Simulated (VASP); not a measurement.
The system is Sn.

```
Sn
1.0
    -1.66644    1.70779    2.18280
     1.79387   -1.85892    2.39165
     1.69371    1.88544   -2.29756
Sn
1
Direct
  0.00000 0.00000 0.00000
```

| Quantity | Value |
| --- | --- |
| Program | VASP 6.6.1 |
| Task | relaxation of cell and atoms |
| Functional | BLYP |
| Dispersion | D3(BJ) |
| Potentials or basis | VASP PAW PBE potentials, release 64 (Sn_d) |
| Cutoff | 500 eV |
| k mesh | 10 × 9 × 10 |
| Occupations | fermi-dirac, width 0.05 eV |
| Spin | no spin polarisation |

At the start: pressure -1.3 GPa; volume 28.61 Å³/atom.

Problem. Where does the relaxation end?

Solution. Over 26 steps the energy falls by 22.0 meV/atom and the volume is 27.53 Å³/atom (-3.8 %); space group P-1 (No. 2, to 0.1 Å) before and after.

Step by step:
```
step  energy change (eV)  largest force (eV/Å)  pressure (GPa)  volume (Å³)
   1              0.0000                0.0000           -1.26        28.61
   2             -0.0134                0.0000           -0.07        27.68
   3             -0.0169                0.0000            1.07        26.96
   4             -0.0206                0.0000            0.35        27.30
   5             -0.0206                0.0000            0.35        27.31
   6             -0.0209                0.0000           -0.08        27.55
   7             -0.0209                0.0000           -0.01        27.52
   8             -0.0209                0.0000           -0.03        27.53
   9             -0.0209                0.0000           -0.03        27.52
  10             -0.0210                0.0000            0.01        27.50
  11             -0.0210                0.0000            0.11        27.47
  12             -0.0210                0.0000            0.12        27.47
  13             -0.0211                0.0000            0.10        27.48
  14             -0.0211                0.0000            0.08        27.49
  15             -0.0212                0.0000            0.02        27.53
  16             -0.0214                0.0000           -0.11        27.59
  17             -0.0215                0.0000           -0.09        27.59
  18             -0.0215                0.0000           -0.09        27.59
  19             -0.0216                0.0000           -0.05        27.57
  20             -0.0218                0.0000            0.03        27.50
  21             -0.0217                0.0000            0.25        27.38
  22             -0.0219                0.0000            0.11        27.46
  23             -0.0219                0.0000            0.04        27.50
  24             -0.0220                0.0000           -0.06        27.56
  25             -0.0220                0.0000           -0.05        27.54
  26             -0.0220                0.0000           -0.04        27.53
```

Final structure:
```xyz
1
Lattice="-1.8229 1.7624 2.2317 1.7789 -1.7658 2.1950 1.7871 1.7269 -2.2326" Properties=species:S:1:pos:R:3 pbc="T T T"
Sn    1.7871    1.7269   -2.2326
```

Caveat: the PAW data sets were made with another functional, which shifts forces and pressure a little.

Timing: the BLYP+D3(BJ) cell relaxation behind this needed 2.8 min on 8 MPI ranks of Intel Xeon 6975P-C (Granite Rapids). Launch command: `mpirun -np 8 vasp_std > vasp.out`. The host was shared, so the time is rough.
